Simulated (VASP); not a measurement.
Input of a VASP 6.6.1 run:

File INCAR:

```
SYSTEM = AlAs
ALGO = Normal
EDIFF = 1E-6
ENCUT = 500
GGA = RE
GGA_COMPAT = .FALSE.
ISIF = 2
ISMEAR = -1
IVDW = 13
LASPH = .TRUE.
LCHARG = .FALSE.
LREAL = .FALSE.
LWAVE = .FALSE.
NBANDS = 11
NELM = 120
PREC = Accurate
SIGMA = 0.1
```

Contents of KPOINTS:

```
k-points
0
G
  8 8 8
  0 0 0
```

The input POSCAR:

```
AlAs
1.0
    0.0000000000      2.8859121326      2.8859121326
    2.8859121326      0.0000000000      2.8859121326
    2.8859121326      2.8859121326      0.0000000000
As Al
1 1
Direct
    0.2500000000      0.2500000000      0.2500000000
    0.0000000000      0.0000000000      0.0000000000
```

Potentials or basis: VASP PAW PBE potentials, release 64 (As, Al).

Launch:

```sh
$ cat potpaw_PBE.64/As/POTCAR potpaw_PBE.64/Al/POTCAR > POTCAR
$ mpirun -np 1 vasp_std > vasp.out
```

(1) Estimate the pressure.

(2) Estimate the band gap on the k mesh.

(3) Predict the dispersion energy per atom.

Results:

(1) -4.3 GPa.

(2) 1.59 eV, indirect (least direct gap 1.71 eV).

(3) -0.531 eV.

Caveat: the PAW data sets were made with another functional, which shifts forces and pressure a little.

Run time: the revPBE+D4 single point behind this (2 atoms in its input) needed 28 s of wall time on one MPI rank of Intel Xeon 8259CL. The host was shared with other jobs.
